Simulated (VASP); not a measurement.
Crystal: AlCo.

```
CELL_PARAMETERS angstrom
2.85190 0.00000 0.00000
0.00000 2.85190 0.00000
0.00000 0.00000 2.85190
ATOMIC_POSITIONS crystal
Al 0.01352 0.98374 0.98437
Co 0.48648 0.51626 0.51563
```

```yaml
Program: VASP 6.6.1
Task: relaxation of cell and atoms
Functional: PBE
Potentials_or_basis: VASP PAW PBE potentials, release 64 (Al, Co)
Cutoff: 600 eV
k_mesh: 12 × 12 × 12
Occupations: gaussian, width 0.15 eV
Spin: no spin polarisation
```

At the start: pressure 1.8 GPa; volume 11.60 Å³/atom.

Task: Where does the relaxation end?

Result: Over 17 steps the energy falls by 41.8 meV/atom; space group R3m (No. 160, to 0.1 Å) before, Pm-3m (No. 221, to 0.1 Å).

Step by step:
```tsv
step	energy change (eV)	largest force (eV/Å)	pressure (GPa)	volume (Å³)
1	0.0000	1.1417	1.75	23.20
2	-0.0718	0.2544	-3.16	23.62
3	-0.0731	0.1404	-3.73	23.69
4	-0.0793	0.1134	2.90	22.82
5	-0.0827	0.0056	0.23	23.14
6	-0.0827	0.0139	0.41	23.12
7	-0.0836	0.0169	0.36	23.18
8	-0.0836	0.0166	0.15	23.18
9	-0.0836	0.0162	0.14	23.18
10	-0.0836	0.0028	-0.42	23.21
11	-0.0836	0.0113	-0.16	23.20
12	-0.0836	0.0117	0.06	23.19
13	-0.0836	0.0099	-0.15	23.20
14	-0.0836	0.0109	-0.02	23.20
15	-0.0836	0.0096	-0.45	23.20
16	-0.0836	0.0111	0.09	23.20
17	-0.0836	0.0045	-0.05	23.21
```

Final structure:
```
Al Co
1.0
     2.85256    0.00007    0.00007
     0.00007    2.85224   -0.00009
     0.00007   -0.00009    2.85231
Al Co
1 1
Direct
  0.99992 0.00009 0.00009
  0.50008 0.49991 0.49991
```

Caveat: the run has no spin polarisation.

The PBE cell relaxation behind this (2 atoms in its input) took 27 min of wall time on one MPI rank of Intel Xeon 8259CL. Command: `mpirun -np 1 vasp_std > vasp.out`. The host was shared with other jobs, which can slow a run.
